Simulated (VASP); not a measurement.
# Na (Im-3m) in VASP: settings compared

Aim: see how the results for Na move with the level of theory and the settings. Levels: PBE, r2SCAN. Tasks: single point.

All numbers are computed with VASP 6.6.1; they aren't measurements. Logs are shortened: lines on timing, memory, paths and dates and some standing lists are left out, and cuts for length are marked.

### Step 1. The cell of the first run

It takes space group Im-3m (No. 229, cubic). Conventional cell: a = 4.208 Å, b = 4.208 Å, c = 4.208 Å, α = 90.00°, β = 90.00°, γ = 90.00°. Na (site symmetry m-3m) has 14 Na at 3.64 to 4.21 Å within 4.8 Å.

### Step 2. Single point, PBE

INCAR reads:

```
  ALGO = Normal
  EDIFF = 1E-6
  ENCUT = 500
  GGA = PE
  GGA_COMPAT = False
  ISIF = 2
  ISMEAR = 0
  ISYM = 0
  LASPH = True
  LCHARG = False
  LREAL = False
  LWAVE = False
  NBANDS = 10
  NELM = 120
  PREC = Accurate
  SIGMA = 0.1
```

KPOINTS reads:

```
k-points
0
Gamma
  9 3 5
```

POSCAR reads:

```
Na
1.0
   -2.1040267987      2.1040267987      2.1040267987
    2.1040267987     -2.1040267987      2.1040267987
    2.1040267987      2.1040267987     -2.1040267987
Na
1
Direct
    0.0000000000      0.0000000000      0.0000000000
```

Potentials or basis: VASP PAW PBE potentials, release 64 (Na_pv).

Command:

```
$ cat potpaw_PBE.64/Na_pv/POTCAR > POTCAR
$ mpirun -np 1 vasp_std > vasp.out
```

OUTCAR:

```text
EDIFF = 1E-6
   ENCUT = 500
   GGA = PE
   ISIF = 2
   ISMEAR = 0
   ISYM = 0
   LASPH = True
   LREAL = False
   NELM = 120
   PREC = Accurate

 ion  position               nearest neighbor table
   1  0.000  0.000  0.000-

IMPORTANT INFORMATION: All symmetrisations will be switched off!
NOSYMM: (Re-)initialisation of all symmetry stuff for point group C_1.

----------------------------------------------------------------------------------------

                                     Primitive cell

  volume of cell :      37.2575

  direct lattice vectors                    reciprocal lattice vectors
    -2.104026799  2.104026799  2.104026799     0.000000000  0.237639559  0.237639559
     2.104026799 -2.104026799  2.104026799     0.237639559  0.000000000  0.237639559
     2.104026799  2.104026799 -2.104026799     0.237639559  0.237639559  0.000000000

  length of vectors
     3.644281316  3.644281316  3.644281316     0.336073087  0.336073087  0.336073087

  position of ions in fractional coordinates (direct lattice)
     0.000000000  0.000000000  0.000000000

  ion indices of the primitive-cell ions
   primitive index   ion index
                 1           1

----------------------------------------------------------------------------------------

 KPOINTS: k-points

Automatic generation of k-mesh.
 Grid dimensions read from file:
 generate k-points for:    9    3    5

 Generating k-lattice:

  Cartesian coordinates                     Fractional coordinates (reciprocal lattice)
     0.000000000  0.026404395  0.026404395     0.111111111  0.000000000  0.000000000
     0.079213186  0.000000000  0.079213186     0.000000000  0.333333333  0.000000000
     0.047527912  0.047527912  0.000000000     0.000000000  0.000000000  0.200000000

  Length of vectors
     0.037341454  0.112024362  0.067214617

  Shift w.r.t. Gamma in fractional coordinates (k-lattice)
     0.000000000  0.000000000  0.000000000

 -----------------------------------------------------------------------------
|                                                                             |
|           W    W    AA    RRRRR   N    N  II  N    N   GGGG   !!!           |
|           W    W   A  A   R    R  NN   N  II  NN   N  G    G  !!!           |
|           W    W  A    A  R    R  N N  N  II  N N  N  G       !!!           |
|           W WW W  AAAAAA  RRRRR   N  N N  II  N  N N  G  GGG   !            |
|           WW  WW  A    A  R   R   N   NN  II  N   NN  G    G                |
|           W    W  A    A  R    R  N    N  II  N    N   GGGG   !!!           |
|                                                                             |
|     Your reciprocal lattice and k-lattice belong to different lattice       |
|     classes:                                                                |
|                                                                             |
|        The reciprocal lattice is face-centered cubic,                       |
|        whereas your k-lattice is triclinic.                                 |
|                                                                             |
|     Results are often still useful ...                                      |
|                                                                             |
 -----------------------------------------------------------------------------

 WARNING: IBZKPT: internal override: KBLOWUP is changed to .FALSE.
      ... skipping the blow-up phase ...

 Subroutine IBZKPT returns following result:
 ===========================================

 Found     68 irreducible k-points:

 Following reciprocal coordinates:
            Coordinates               Weight
  0.000000  0.000000  0.000000      1.000000
  0.111111  0.000000  0.000000      2.000000
  0.222222  0.000000  0.000000      2.000000
  0.333333  0.000000  0.000000      2.000000
  0.444444  0.000000  0.000000      2.000000
  0.000000  0.333333  0.000000      2.000000
[... 16 lines left out ...]
 -0.111111  0.000000  0.200000      2.000000
  0.000000  0.333333  0.200000      2.000000
 [... further k-points ...]
   k-points           NKPTS =     68   k-points in BZ     NKDIM =     68   number of bands    NBANDS=     10
   number of dos      NEDOS =    301   number of ions     NIONS =      1
   total plane-waves  NPLWV =  21952
   dimension x,y,z NGX =    28 NGY =   28 NGZ =   28
   dimension x,y,z NGXF=    56 NGYF=   56 NGZF=   56
   ions per type =               1
   NGX,Y,Z   is equivalent  to a cutoff of  12.77, 12.77, 12.77 a.u.
   NGXF,Y,Z  is equivalent  to a cutoff of  25.55, 25.55, 25.55 a.u.
 SYSTEM =  unknown system
   PREC   = accura    normal or accurate (medium, high low for compatibility)
   ISTART =      0    job   : 0-new  1-cont  2-samecut
   ICHARG =      2    charge: 1-file 2-atom 10-const
   ISPIN  =      1    spin polarized calculation?
   LNONCOLLINEAR =      F non collinear calculations
   LSORBIT =      F    spin-orbit coupling
   LASPH  =      T    aspherical Exc in radial PAW
   ENCUT  =  500.0 eV  36.75 Ry    6.06 a.u.   6.64  6.64  6.64*2*pi/ulx,y,z
   NELM   =    120;   NELMIN=  2; NELMDL= -5     # of ELM steps
   EDIFF  = 0.1E-05   stopping-criterion for ELM
   LREAL  =      F    real-space projection
   EDIFFG = 0.1E-04   stopping-criterion for IOM
   NSW    =      0    number of steps for IOM
   IBRION =     -1    ionic relax: 0-MD 1-quasi-New 2-CG
   NFREE  =      0    steps in history (QN), initial steepest desc. (CG)
   ISIF   =      2    stress and relaxation
   ISYM   =      0    0-nonsym 1-usesym 2-fastsym
   POTIM  = 0.5000    time-step for ionic-motion
   TEBEG  =    0.0;   TEEND  =   0.0 temperature during run
   PSTRESS=    0.0 pullay stress
   NELECT =       7.0000    total number of electrons
   NUPDOWN=      -1.0000    fix difference up-down
   EMIN   =  10.00;   EMAX   =-10.00  energy-range for DOS
   EFERMI =   0.00;   METHOD = LEGACY
   ISMEAR =     0;   SIGMA  =   0.10  broadening in eV -4-tet -1-fermi 0-gaus
   EFERMI_NEDOS =   21; number of points for ismear=-14 and -15
   IALGO  =     38    algorithm
   IMIX   =      4    mixing-type and parameters
     AMIX     =   0.40;   BMIX     =  1.00
     AMIX_MAG =   1.60;   BMIX_MAG =  1.00
  volume/ion in A,a.u.               =      37.26       251.43
  Fermi-wavevector in a.u.,A,eV,Ry     =   0.937640  1.771883 11.961824  0.879169
  Thomas-Fermi vector in A             =   2.064772
   LORBIT       =      0    0 simple, 1 ext, 2 COOP (PROOUT), +10 PAW based schemes
   GGA     = PE    functional components
   LHFCALC =     F    Hartree Fock is set to
   AEXX    =    0.0000 exact exchange contribution
   IVDW    =     0    specifies the selected vdW correction
   LEPSILON=     F    determine dielectric tensor
   LRPA    =     F    only Hartree local field effects (RPA)
 non-spin polarized calculation
 Gauss-broadening in eV      SIGMA  =   0.10
  energy-cutoff  :      500.00
  volume of cell :       37.26
 maximum number of plane-waves:       960
   NGX = 13   NGY = 13   NGZ = 13

 number of electron       7.0000007 magnetization

 Free energy of the ion-electron system (eV)
  ---------------------------------------------------
  ext. energy  EPLUGINS =         0.00000000
  ---------------------------------------------------
  free energy    TOTEN  =        -1.35211706 eV

  energy without entropy =       -1.34981635  energy(sigma->0) =       -1.35096670

 E-fermi :   0.0568     XC(G=0):  -6.4891

 val. band max:       -0.0077097724   @ k =  -0.2222  -0.3333   0.4000
 cond. band min:       0.0898071965   @ k =  -0.4444   0.3333   0.2000
 fundamental gap:      0.0975169689
 Fermi energy:         0.0567690228

 k-point     1 :       0.0000    0.0000    0.0000
  band No.  band energies     occupation
      1     -24.5913      2.00000
      2     -24.5904      2.00000
      3     -24.5896      2.00000
      4      -2.9529      2.00000
      5      12.0134      0.00000
      6      12.0143      0.00000
      7      12.0151      0.00000
      8      13.0121      0.00000
      9      13.0128      0.00000
     10      13.5669      0.00000

 k-point     2 :       0.1111    0.0000    0.0000
  band No.  band energies     occupation
      1     -24.5954      2.00000
      2     -24.5916      2.00000
      3     -24.5898      2.00000
      4      -2.7363      2.00000
      5       9.7879      0.00000
      6      10.9606      0.00000
      7      11.3226      0.00000
      8      11.8085      0.00000
      9      12.3416      0.00000
     10      13.9003      0.00000

 k-point     3 :       0.2222    0.0000    0.0000
  band No.  band energies     occupation
      1     -24.6058      2.00000
      2     -24.5950      2.00000
      3     -24.5898      2.00000
      4      -2.0918      2.00000
      5       6.9716      0.00000
      6       9.7769      0.00000
      7      10.4257      0.00000
      8      10.7011      0.00000
      9      11.7117      0.00000
     10      14.3990      0.00000

 k-point     4 :       0.3333    0.0000    0.0000
  band No.  band energies     occupation
      1     -24.6175      2.00000
      2     -24.5990      2.00000
      3     -24.5898      2.00000
      4      -1.0350      2.00000
      5       4.4539      0.00000
      6       8.9621      0.00000
      7       9.7949      0.00000
      8       9.9612      0.00000
      9      11.0579      0.00000
     10      15.2515      0.00000

 k-point     5 :       0.4444    0.0000    0.0000
  band No.  band energies     occupation
      1     -24.6251      2.00000
      2     -24.6016      2.00000
      3     -24.5898      2.00000
      4       0.4019      0.00000
      5       2.2873      0.00000
      6       8.5514      0.00000
      7       9.4767      0.00000
      8       9.5921      0.00000
      9      10.6793      0.00000
     10      16.1870      0.00000

 k-point     6 :       0.0000    0.3333    0.0000
  band No.  band energies     occupation
      1     -24.6161      2.00000
      2     -24.5996      2.00000
      3     -24.5906      2.00000
      4      -1.0351      2.00000
      5       4.4540      0.00000
      6       8.9626      0.00000
      7       9.7943      0.00000
      8       9.9614      0.00000
      9      11.0575      0.00000
     10      15.2433      0.00000
[... 183 lines left out ...]
 k-point    21 :      -0.3333    0.0000    0.2000
  band No.  band energies     occupation
      1     -24.6120      2.00000
      2     -24.5974      2.00000
      3     -24.5913      2.00000
      4      -1.4890      2.00000
      5       6.0613      0.00000
      6       7.2961      0.00000
      7       9.5618      0.00000
      8      11.4507      0.00000
      9      12.7282      0.00000
     10      14.0351      0.00000

 k-point    22 :      -0.2222   -0.0000    0.2000
  band No.  band energies     occupation
      1     -24.6042      2.00000
      2     -24.5951      2.00000
      3     -24.5898      2.00000
      4      -2.1687      2.00000
      5       7.2450      0.00000
      6       9.7251      0.00000
      7      10.4774      0.00000
      8      10.8911      0.00000
      9      11.8779      0.00000
     10      14.0468      0.00000

 k-point    23 :      -0.1111    0.0000    0.2000
  band No.  band energies     occupation
      1     -24.5998      2.00000
      2     -24.5937      2.00000
      3     -24.5904      2.00000
      4      -2.4259      2.00000
      5       8.6020      0.00000
      6       9.1923      0.00000
      7      10.6610      0.00000
      8      11.8136      0.00000
      9      12.5716      0.00000
     10      13.8879      0.00000

 k-point    24 :       0.0000    0.3333    0.2000
  band No.  band energies     occupation
      1     -24.6201      2.00000
      2     -24.6055      2.00000
      3     -24.5943      2.00000
      4       0.7341      0.00000
      5       2.9440      0.00000
      6       5.1997      0.00000
      7       8.5440      0.00000
      8      11.5436      0.00000
      9      13.6628      0.00000
     10      14.7274      0.00000

 [... further k-points ...]
[... 5 lines left out ...]
  --------------------------------------------------------------------------------------
  -------------------------------------------------------------------------------------
  Total        0.0095671     -0.1076403     -0.0429353     -0.0187309     -0.1156906      0.0720138
  in kB        0.4114115     -4.6288333     -1.8463378     -0.8054796     -4.9750209      3.0967951
  external PRESSURE =      -2.0212532 kB  Pullay stress =       0.0000000 kB

 VOLUME and BASIS-vectors are now :
 -----------------------------------------------------------------------------
  energy-cutoff  :      500.00
  volume of cell :       37.26
      direct lattice vectors                 reciprocal lattice vectors
    -2.104026799  2.104026799  2.104026799     0.000000000  0.237639559  0.237639559
     2.104026799 -2.104026799  2.104026799     0.237639559  0.000000000  0.237639559
     2.104026799  2.104026799 -2.104026799     0.237639559  0.237639559  0.000000000

 POSITION                                       TOTAL-FORCE (eV/Angst)
 -----------------------------------------------------------------------------------
      0.00000      0.00000      0.00000         0.000004     -0.000005      0.000003
 -----------------------------------------------------------------------------------
    total drift:                                0.000004     -0.000005      0.000003

  FREE ENERGIE OF THE ION-ELECTRON SYSTEM (eV)
  ---------------------------------------------------
  free  energy   TOTEN  =        -1.3521170551 eV

  energy  without entropy=       -1.3498163471  energy(sigma->0) =       -1.35096670
```

It took 11 s on 1 thread of Intel Xeon (Emerald Rapids), shared host; peak memory 0.15 GiB.

What came out:

```
Free energy            : -1.3521 eV
Pressure               : -0.2 GPa
Band gap on the k mesh : zero (an odd number of electrons rules out a gap without spin polarisation)
```

Levels at points of the mesh, in eV from the Fermi level:
```
           k point  band 1  band 2  band 3  band 4  band 5  band 6  band 7
(0.00, 0.00, 0.00)  -24.65  -24.65  -24.65   -3.01   11.96   11.96   11.96
```

Caveat: the k points lie up to 0.60 Å⁻¹ apart, too coarse for converged energies and pressures of a metal.

[end of part 1 of 3]

The gap in the log of VASP goes by the Fermi energy; the results here count the filled bands.